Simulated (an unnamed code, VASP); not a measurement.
**Two plane-wave programs on CaAu4**

```xyz
5
Lattice="2.4717 -5.2101 0.0000 2.4717 5.2101 0.0000 0.0000 0.0000 6.3304" Properties=species:S:1:pos:R:3 pbc="T T T"
Ca    0.0000    0.0000    3.1652
Au    2.4717    0.0000    5.0242
Au    2.4717    0.0000    1.3062
Au    2.4717    2.0329    3.1652
Au    2.4717   -2.0329    3.1652
```

Alike in both runs: functional PBE; k mesh 4 × 4 × 4; occupations gaussian, width 0.1 eV; no spin polarisation.

The unnamed code relaxed the structure, and its values are those at the end. VASP's run is a single point on that final structure, the one shown.

|  | VASP | unnamed code |
| --- | --- | --- |
| version | VASP 6.6.1 | unnamed code |
| potentials or method | VASP PAW PBE potentials, release 64 (Ca_sv, Au) | scalar-relativistic, plane waves, PAW |
| plane-wave cutoff (eV) | 520 | 420 |
| valence electrons in the cell | 54 | 86 |

VASP gave:

| Property | Result |
| --- | --- |
| gap on the k mesh at the Fermi level (eV) | none |
| pressure (GPa) | 0.1 |
| rms of the force components (eV/Å) | 0.008 |

Question: What did the unnamed code give for the same quantities?

Answer: gap on the k mesh at the Fermi level (eV): none; pressure (GPa): 0.1; rms of the force components (eV/Å): 0.007.

A gap of «none» marks a metal or a gap that the smearing closes. VASP's potentials hold 54 valence electrons a cell and the unnamed code's 86, so a difference there can come from the potentials and not from the codes.

Spin-orbit coupling is off throughout.

Cost of the runs:

|  | unnamed code | VASP |
| --- | --- | --- |
| wall time | 62 s | not given |
| run on | 1 thread | 1 core |
| processor | Arm Neoverse V1 | AMD EPYC 9R45 (Zen 5) |
| launch command | `dft run input.yaml --threads 1 --pin off --max-ram 2560MiB --backend cpu --events-out ev --progress --plain --runs-dir out` | `mpirun -np 1 vasp_std > vasp.out` |

Each run was timed once on a host shared with other jobs, which can slow it. The unnamed code's time covers its whole relaxation, of 7 steps. The unnamed code was a development build.
